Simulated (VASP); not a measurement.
# LaO2F2: single point with PBE

The system is LaO2F2.

```
CELL_PARAMETERS angstrom
-2.20964 2.20964 3.44481
2.20964 -2.20964 3.44481
2.20964 2.20964 -3.44481
ATOMIC_POSITIONS crystal
La 0.00000 0.00000 0.00000
O 0.25000 0.75000 0.50000
O 0.75000 0.25000 0.50000
F 0.67302 0.67302 0.00000
F 0.32698 0.32698 0.00000
```

The cell was generated, and may not be a known phase.

```yaml
Program: VASP 6.6.1
Task: single point
Functional: PBE
Potentials_or_basis: VASP PAW PBE potentials, release 64 (La, O, F)
Cutoff: 520 eV
k_mesh: 6 × 6 × 6
Occupations: gaussian, width 0.1 eV
Spin: no spin polarisation
Dipole_correction: no
Further_INCAR_settings: ALGO = Normal; EDIFF = 1e-07; NBANDS = 26
```

```
Pressure               : -0.3 GPa
Band gap on the k mesh : zero (an odd number of electrons rules out a gap without spin polarisation)
```

Forces on the atoms (eV/Å):
```
La   0.000  0.000  0.000
O    0.000  0.000  0.000
O    0.000  0.000  0.000
F    0.000  0.000  0.002
F    0.000  0.000 -0.002
```

Levels at points of the mesh, in eV from the Fermi level:
| k point | band 16 | band 17 | band 18 | band 19 | band 20 | band 21 |
| --- | --- | --- | --- | --- | --- | --- |
| (0.00, 0.00, 0.00) | -0.72 | 0.27 | 0.27 | 0.33 | 0.33 | 4.17 |
| (0.50, 0.00, 0.00) | -1.08 | -0.82 | -0.71 | 0.11 | 0.39 | 4.12 |
| (0.50, 0.50, 0.00) | -1.29 | -1.03 | -0.89 | -0.80 | -0.73 | 4.09 |
| (0.50, 0.50, 0.50) | -0.81 | 0.16 | 0.16 | 0.47 | 0.47 | 4.09 |

It took 27 s on 1 thread of Intel(R) Xeon(R) 6975P-C (Granite Rapids), with other jobs on the host, peak memory 0.24 GiB.

Caveat: spin-orbit coupling is left out, which moves the levels of the heavy elements; an odd number of electrons without spin polarisation forces a metal; a magnetic or distorted state may lie lower.
